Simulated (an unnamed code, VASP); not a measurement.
# Two plane-wave programs on In3Se

The input INCAR:

```
  PREC = Accurate
  ENCUT = 520
  EDIFF = 1E-6
  ISMEAR = -1
  SIGMA = 0.1
  LREAL = False
  LASPH = True
  NELM = 60
  ALGO = Normal
  ISIF = 2
  LWAVE = False
  LCHARG = False
  GGA = PS
  NBANDS = 30
```

Contents of KPOINTS:

```
Automatic mesh
0
Gamma
  3 4 4
```

The input POSCAR:

```
In3Se
1.0
    4.9234168461      0.0723589981      0.0998330548
    0.0723589981      4.7910382155     -0.0125589983
    0.0998330548     -0.0125589983      4.6229493011
In Se
3 1
Direct
    0.9811400000      0.4766200000      0.4776500000
    0.4907600000      0.0066200000      0.5331100000
    0.4889200000      0.5261900000      0.9926200000
    0.0081200000      0.0073100000      0.9822400000
```

Input for the unnamed code:

```yaml
crystal:
  lattice:
    - [4.9234168461253915, 0.07235899810553635, 0.09983305478136914]
    - [0.07235899810553635, 4.791038215485296, -0.012558998291496237]
    - [0.09983305478136914, -0.012558998291496237, 4.622949301149904]
  atoms:
    - { symbol: In, position: [0.98114, 0.47662, 0.47765] }
    - { symbol: In, position: [0.49076, 0.00662, 0.53311] }
    - { symbol: In, position: [0.48892, 0.52619, 0.99262] }
    - { symbol: Se, position: [0.00812, 0.00731, 0.98224] }
basis:
  ecutwfc: 540.0
  xc_grid: 2
kpoints:
  mp_grid:
    grid: [3, 4, 4]
hamiltonian:
  xc: pbesol
scf:
  convergence:
    dr2_threshold: 1.0e-09
  occupations:
    method: fermi_dirac
output:
  forces: true
  stress: true
```

Alike in both runs: task single point; functional PBEsol; k mesh 3 × 4 × 4; no spin polarisation.

```csv
,VASP,unnamed code
version,VASP 6.6.1,unnamed code
potentials or method,"VASP PAW PBE potentials, release 64 (In_d, Se), cutoff 520 eV","plane waves, PAW"
occupations,"fermi-dirac, width 0.1 eV",fermi-dirac
valence electrons in the cell,45,55
```

|  | VASP | unnamed code | unnamed code less VASP |
| --- | --- | --- | --- |
| pressure (GPa) | -1.8 | -1.8 | +0.01 |
| traceless stress, the component that is largest in VASP (GPa) | -0.39 | -0.38 | +0.001 |
| rms of the force components (eV/Å) | 0.100 | 0.099 | -0.0006 |

VASP's potentials were made for PBE, not for PBEsol. Atom by atom the forces differ by 0.001 eV/Å (rms over components). VASP's potentials hold 45 valence electrons a cell and the unnamed code's 55, so a difference there can come from the potentials and not from the codes. The unnamed code's warnings: stress scf threshold loose.

The k mesh is coarse, so the values compare programs but aren't converged.
